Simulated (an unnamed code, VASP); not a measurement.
# NaH in VASP and in the unnamed code

File POSCAR:

```
NaH
1.0
    2.7796136246      0.0000000000      0.0000000000
    0.0000000000      2.9323912064      0.0000000000
    0.0000000000      0.0000000000      2.9323912064
Na H
1 1
Direct
    0.0000000000      0.0000000000      0.0000000000
    0.5000000000      0.5000000000      0.5000000000
```

Contents of INCAR.step1:

```
ALGO = Normal
EDIFF = 1E-4
ENCUT = 520
GGA = PE
ISMEAR = 0
LASPH = True
LCHARG = False
LREAL = False
LWAVE = True
NBANDS = 11
NELM = 80
PREC = Accurate
SIGMA = 0.01
```

Contents of INCAR.step2:

```
ALGO = Normal
EDIFF = 1E-7
ENCUT = 520
ISIF = 2
ISMEAR = 0
ISTART = 1
LASPH = True
LCHARG = True
LELF = True
LMIXTAU = True
LREAL = False
LVHAR = True
LWAVE = False
METAGGA = R2SCAN
NBANDS = 11
NELM = 80
PREC = Accurate
SIGMA = 0.01
```

KPOINTS

```
k-points
0
Gamma
  8 8 8
```

Input for the unnamed code:

```yaml
crystal:
  lattice:
    - [2.7796136246, 0.0, 0.0]
    - [0.0, 2.9323912064, 0.0]
    - [0.0, 0.0, 2.9323912064]
  atoms:
    - { symbol: Na, position: [0.0, 0.0, 0.0] }
    - { symbol: H, position: [0.5, 0.5, 0.5] }
kpoints:
  mp_grid: { grid: [8, 8, 8] }
  band_path:
    path: [[0.0, 0.0, 0.0], [0.0, 0.5, 0.0], [0.5, 0.5, 0.0], [0.5, 0.5, 0.5]]
    npoints: 1
hamiltonian:
  xc: r2scan
scf:
  occupations: { method: fixed }
  n_extra_bands: 4
output:
  forces: true
  stress: true
  eigenvalues: true
```

Change from the starting cell: uniaxial x strain -5.2%.

Alike in both runs: task single point; functional r2SCAN; k mesh 8 × 8 × 8; no spin polarisation.

```csv
,VASP,unnamed code
version,VASP 6.6.1,unnamed code
potentials or method,"VASP PAW PBE potentials, release 64 (Na_pv, H)","plane waves, PAW"
plane-wave cutoff (eV),520,500
occupations,"gaussian, width 0.01 eV",fixed
valence electrons in the cell,8,10
```

The unnamed code gave:

- gap on the k mesh at the Fermi level (eV): 1.40
- pressure (GPa): 1.5
- traceless stress, the component that is largest in VASP (GPa): 4.61

Problem. Which values does VASP return?

Solution. gap on the k mesh at the Fermi level (eV): 1.42; pressure (GPa): 1.2; traceless stress, the component that is largest in VASP (GPa): 4.56.

VASP's potentials were made for PBE, not for r2SCAN. VASP's potentials hold 8 valence electrons a cell and the unnamed code's 10, so a difference there can come from the potentials and not from the codes.
